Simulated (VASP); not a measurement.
# ZrC4 (P6/mmm) in VASP: a series of runs, part 2 of 2

VASP 6.6.1. The steps go on from the part before.

### 3 Relaxation of cell and atoms, PBE

This run uses another cell than the first one, of 10.43 Å³/atom.

INCAR

```
PREC = Accurate
ENCUT = 600
EDIFF = 1E-6
ISMEAR = 0
SIGMA = 0.1
LREAL = False
LASPH = True
NELM = 100
ALGO = Normal
ISIF = 3
LWAVE = False
LCHARG = False
GGA = PE
IBRION = 2
NSW = 100
EDIFFG = -0.01
```

KPOINTS

```
regular mesh
0
Gamma
  12 12 10
```

POSCAR

```
ZrC4
1.0
    3.7678123154      0.0000000000      0.0000000000
   -1.8839061577      3.2630211818      0.0000000000
    0.0000000000      0.0000000000      4.2420012512
Zr C
1 4
Direct
    0.0000000000      0.0000000000      0.5000000000
    0.5000000000      0.0000000000      0.0000000000
    0.0000000000      0.5000000000      0.0000000000
    0.5000000000      0.5000000000      0.0000000000
    0.0000000000      0.0000000000      0.0000000000
```

Potentials or basis: VASP PAW PBE potentials, release 64 (Zr_sv, C).

Command:

```bash
$ cat potpaw_PBE.64/Zr_sv/POTCAR potpaw_PBE.64/C/POTCAR > POTCAR
$ mpirun -np 1 vasp_std > vasp.out
```

Wall time 3 min (1 thread of AMD EPYC 9R45 (Zen 5), shared host); peak memory 0.24 GiB.

The run converged. Its results:

```
Free energy                           : -31.4657 eV
Relaxed volume                        : 10.57 Å³/atom
Relaxed cell                          : a = 3.785 Å, b = 3.785 Å, c = 4.259 Å, α = 90.00°, β = 90.00°, γ = 120.00°
Space group after relaxing (to 0.1 Å) : P6/mmm (No. 191)
Energy gained by relaxing             : 0.7 meV/atom
Ionic steps                           : 4
Pressure after relaxing               : 0.0 GPa
Band gap on the k mesh                : zero (bands 14 and 15 overlap by 2.16 eV)
```

The path:
```
step  energy change (eV)  largest force (eV/Å)  pressure (GPa)  volume (Å³)
   1              0.0000                0.0000            1.72        52.15
   2             -0.0032                0.0000           -0.47        53.00
   3             -0.0035                0.0000            0.03        52.80
   4             -0.0036                0.0000           -0.01        52.83
```

Final structure:
```xyz
5
Lattice="3.7848 0.0000 0.0000 -1.8924 3.2777 0.0000 0.0000 0.0000 4.2591" Properties=species:S:1:pos:R:3 pbc="T T T"
Zr    3.7848    0.0000    2.1295
C     1.8924    0.0000    0.0000
C    -0.9462    1.6388    0.0000
C     0.9462    1.6388    0.0000
C     3.7848    0.0000    0.0000
```

Levels at points of the mesh, in eV from the Fermi level:
| k point | band 12 | band 13 | band 14 | band 15 | band 16 | band 17 |
| --- | --- | --- | --- | --- | --- | --- |
| (0.00, 0.00, 0.00) | -6.22 | -1.38 | 1.15 | 1.15 | 1.33 | 1.44 |
| (0.50, 0.00, 0.00) | -1.04 | -0.22 | 0.03 | 0.10 | 0.14 | 0.87 |
| (0.00, 0.00, 0.50) | -5.94 | -3.64 | -1.01 | -1.01 | 3.15 | 3.15 |
| (0.50, 0.00, 0.50) | -0.54 | 0.12 | 0.13 | 0.21 | 0.43 | 2.59 |

### 4 Relaxation of cell and atoms, PBE

This run uses another cell than the first one, of 15.73 Å³/atom.

INCAR

```
SYSTEM = ZrC4
PREC = Accurate
ENCUT = 600
EDIFF = 1E-7
ISMEAR = 0
SIGMA = 0.1
LREAL = .FALSE.
LASPH = .TRUE.
NELM = 120
ALGO = Normal
ISIF = 3
LWAVE = .FALSE.
LCHARG = .FALSE.
GGA = PE
IBRION = 2
NSW = 90
EDIFFG = -0.04
GGA_COMPAT = .FALSE.
NELMIN = 4
```

KPOINTS

```
Automatic mesh
0
G
  6 6 4
  0 0 0
```

Edit POSCAR of step 3 so:

```diff
@@ -2,5 +2,5 @@
 1.0
-    3.7678123154      0.0000000000      0.0000000000
-   -1.8839061577      3.2630211818      0.0000000000
-    0.0000000000      0.0000000000      4.2420012512
+    4.2324989500      0.0000000000      0.0000000000
+   -2.1162494700      3.6654516100      0.0000000000
+    0.0000000000      0.0000000000      5.0694738500
 Zr C
```

Potentials or basis: VASP PAW PBE potentials, release 64 (Zr_sv, C).

Command:

```bash
$ cat potpaw_PBE.64/Zr_sv/POTCAR potpaw_PBE.64/C/POTCAR > POTCAR
$ mpirun -np 1 vasp_std > vasp.out
```

OUTCAR:

```text
SYSTEM = ZrC4
   PREC = Accurate
   ENCUT = 600
   EDIFF = 1E-7
   ISMEAR = 0
   LREAL = .FALSE.
   LASPH = .TRUE.
   NELM = 120
   ISIF = 3
   GGA = PE
   IBRION = 2
   NSW = 90
   EDIFFG = -0.04
   NELMIN = 4

 ion  position               nearest neighbor table
   1  0.000  0.000  0.500-   5 2.53   5 2.53
   2  0.500  0.000  0.000-
   3  0.000  0.500  0.000-
   4  0.500  0.500  0.000-
   5  0.000  0.000  0.000-   1 2.53   1 2.53

  LATTYP: Found a hexagonal cell.
 ALAT       =     4.2324989500
 C/A-ratio  =     1.1977495824

  Lattice vectors:

 A1 = (   4.2324989500,   0.0000000000,   0.0000000000)
 A2 = (  -2.1162494700,   3.6654516100,   0.0000000000)
 A3 = (   0.0000000000,   0.0000000000,   5.0694738500)

[... 176 lines left out ...]
  free energy    TOTEN  =       -28.47371838 eV

  energy without entropy =      -28.45175565  energy(sigma->0) =      -28.46273701

 E-fermi :   4.4219     XC(G=0):  -9.8428

 val. band max:        4.3950812944   @ k =   0.1667   0.1667   0.5000
 cond. band min:       4.4315565194   @ k =   0.3333   0.1667   0.2500
 fundamental gap:      0.0364752251
 Fermi energy:         4.4219121191

 k-point     1 :       0.0000    0.0000    0.0000
  band No.  band energies     occupation
      1     -46.0844      2.00000
      2     -24.0415      2.00000
      3     -24.0415      2.00000
      4     -23.8877      2.00000
      5     -10.6674      2.00000
      6      -2.4087      2.00000
[... 624 lines left out ...]
--------------------------------------- Ionic step        6  -------------------------------------------

 number of electron      28.0000001 magnetization

 Free energy of the ion-electron system (eV)
  ---------------------------------------------------
  ext. energy  EPLUGINS =         0.00000000
  ---------------------------------------------------
  free energy    TOTEN  =       -31.38815620 eV

  energy without entropy =      -31.37475799  energy(sigma->0) =      -31.38145709

 E-fermi :   8.5781     XC(G=0): -11.6709

 val. band max:        8.5385983537   @ k =   0.1667  -0.0000   0.0000
 cond. band min:       8.5811003395   @ k =   0.5000  -0.0000   0.0000
 fundamental gap:      0.0425019859
 Fermi energy:         8.5781476284

 k-point     1 :       0.0000    0.0000    0.0000
  band No.  band energies     occupation
      1     -40.8814      2.00000
      2     -19.0956      2.00000
      3     -18.8773      2.00000
      4     -18.8773      2.00000
      5     -10.2106      2.00000
      6      -0.4928      2.00000
[... 462 lines left out ...]
  FREE ENERGIE OF THE ION-ELECTRON SYSTEM (eV)
  ---------------------------------------------------
  free  energy   TOTEN  =       -31.3881562023 eV

  energy  without entropy=      -31.3747579865  energy(sigma->0) =      -31.38145709

 reached required accuracy - stopping structural energy minimisation
```

Wall time 2.3 min (1 thread of Intel Xeon 8481C, shared host); peak memory 0.25 GiB.

Results:

* Free energy: -31.3882 eV
* Relaxed volume: 10.41 Å³/atom
* Relaxed cell: a = 3.763 Å, b = 3.763 Å, c = 4.244 Å, α = 90.00°, β = 90.00°, γ = 120.00°
* Space group after relaxing (to 0.1 Å): P6/mmm (No. 191)
* Energy gained by relaxing: 582.9 meV/atom
* Ionic steps: 6
* Pressure after relaxing: 0.2 GPa
* Band gap on the k mesh: zero (bands 14 and 15 overlap by 2.18 eV)

The path:
```csv
step,energy change (eV),largest force (eV/Å),pressure (GPa),volume (Å³)
1,0.0000,0.0000,-24.97,78.65
2,-2.8985,0.0000,-2.60,53.83
3,-2.9089,0.0000,-0.74,52.82
4,-2.9087,0.0000,0.20,52.37
5,-2.9133,0.0000,0.02,52.18
6,-2.9144,0.0000,0.18,52.04
```

Final structure:
```
Zr C
1.0
     3.76293    0.00000    0.00000
    -1.88147    3.25879    0.00000
     0.00000    0.00000    4.24363
Zr C
1 4
Direct
  0.00000 0.00000 0.50000
  0.50000 0.00000 0.00000
  0.00000 0.50000 0.00000
  0.50000 0.50000 0.00000
  0.00000 0.00000 0.00000
```

Caveat: the volume moved by over 15 % at a fixed basis, so the end points are rough.

### 5 Overview

| task | cell | k mesh | cutoff (eV) | gap on the mesh (eV) | pressure (GPa) | relaxed volume (Å³/atom) |
| --- | --- | --- | --- | --- | --- | --- |
| single point | a = 3.786, b = 3.786, c = 4.257 Å, angles 90.0, 90.0, 120.0°, 5 atoms | 12 × 12 × 10 | 520 | none | 0.1 | - |
| relaxation of cell and atoms | relaxed from a = 3.768, b = 3.768, c = 4.242 Å, angles 90.0, 90.0, 120.0°, 5 atoms | 12 × 12 × 10 | 600 | none | 0.0 | 10.57 |
| relaxation of cell and atoms | relaxed from a = 4.232, b = 4.232, c = 5.069 Å, angles 90.0, 90.0, 120.0°, 5 atoms | 6 × 6 × 4 | 600 | none | 0.2 | 10.41 |

Alike in all rows: level PBE; potentials or basis VASP PAW PBE potentials, release 64 (Zr_sv, C); no spin polarisation; smearing gaussian 0.1 eV.

Caveats: the volume moved by over 15 % at a fixed basis, so the end points are rough (at least some runs).

Total energies depend on the potentials used, so only differences within one code and one set of settings carry meaning.

The gap in the log of VASP goes by the Fermi energy; the results here count the filled bands.